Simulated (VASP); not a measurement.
A run of VASP 6.6.1 is set up as follows.

File INCAR:

```
SYSTEM = Tb4WO
ALGO = Normal
EDIFF = 1E-6
ENCUT = 600
GGA = PE
GGA_COMPAT = .FALSE.
ISIF = 2
ISMEAR = 0
LASPH = .TRUE.
LCHARG = .FALSE.
LMAXMIX = 6
LREAL = .FALSE.
LWAVE = .FALSE.
NBANDS = 37
NELM = 200
PREC = Accurate
SIGMA = 0.2
```

Contents of KPOINTS:

```
k-points
0
G
  3 3 3
  0 0 0
```

The input POSCAR:

```
Tb4WO
1.0
    7.0060175095      0.0000000000      0.0000000000
    0.0000000000      7.0060175095      0.0000000000
    0.0000000000      0.0000000000      3.6746553900
Tb W O
4 1 1
Direct
    0.7012658700      0.0000000000      0.0000000000
    0.2987341300      0.0000000000      0.0000000000
    0.0000000000      0.7012658700      0.0000000000
    0.0000000000      0.2987341300      0.0000000000
    0.5000000000      0.5000000000      0.0000000000
    0.5000000000      0.5000000000      0.5000000000
```

Potentials or basis: VASP PAW PBE potentials, release 64 (Tb_3, W_sv, O), 4f in core.

Launch:

```console
$ cat potpaw_PBE.64/Tb_3/POTCAR potpaw_PBE.64/W_sv/POTCAR potpaw_PBE.64/O/POTCAR > POTCAR
$ mpirun -np 1 vasp_std > vasp.out
```

(1) What does it give for the pressure?

(2) What does it give for the band gap on the k mesh?

(3) What does it give for the largest force?

Answers

(1) 0.4 GPa.

(2) zero (bands 28 and 29 overlap by 0.07 eV).

(3) 0.024 eV/Å.

Caveat: the k points lie up to 0.57 Å⁻¹ apart; spin-orbit coupling is left out, which moves the levels of the heavy elements; the 4f electrons are frozen in the core, so they carry no moment and show no levels; the run has no spin polarisation.

The PBE single point behind this (6 atoms in its input) took 73 s of wall time on one MPI rank of Intel Xeon Platinum 8488C (Sapphire Rapids). The host was shared with other jobs, which can slow a run.
